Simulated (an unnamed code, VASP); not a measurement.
## Two plane-wave programs on Re2Br

```
CELL_PARAMETERS angstrom
1.72551 0.99622 6.05038
-1.72551 0.99622 6.05038
0.00000 -1.99245 6.05038
ATOMIC_POSITIONS crystal
Re 0.79719 0.79719 0.79719
Re 0.20281 0.20281 0.20281
Br 0.00000 0.00000 0.00000
```

Alike in both runs: functional PBE; k mesh 18 × 18 × 18; occupations gaussian, width 0.1 eV; no spin polarisation.

The unnamed code relaxed the structure, and its values are those at the end. VASP's run is a single point on that final structure, the one shown.

```csv
,VASP,unnamed code
version,VASP 6.6.1,unnamed code
potentials or method,"VASP PAW PBE potentials, release 64 (Re, Br)","scalar-relativistic, plane waves, PAW"
plane-wave cutoff (eV),520,420
valence electrons in the cell,21,37
```

|  | VASP | unnamed code | unnamed code less VASP |
| --- | --- | --- | --- |
| gap on the k mesh at the Fermi level (eV) | none | none | - |
| pressure (GPa) | -1.4 | 0.0 | +1.41 |
| rms of the force components (eV/Å) | 0.191 | 0.002 | -0.1890 |

A gap of «none» marks a metal or a gap that the smearing closes. One of these differences is far larger than is usual between the two programs; its cause wasn't traced. The functional is the same, so the differences come from potentials, cutoffs and numerics. VASP's potentials hold 21 valence electrons a cell and the unnamed code's 37, so a difference there can come from the potentials and not from the codes.

Neither program's run includes spin-orbit coupling.

How long it took:

- unnamed code: 5.7 min of wall time on 1 thread of an AMD EPYC 7R43 (Zen 3), started by `dft run input.yaml --threads 1 --pin off --max-ram 2560MiB --backend cpu --events-out ev --progress --plain --runs-dir out`.

Each run was timed once on a shared host, so it is rough. The unnamed code's time covers its whole relaxation, of 4 steps. The unnamed code was a development build. These times show the scale of the cost.
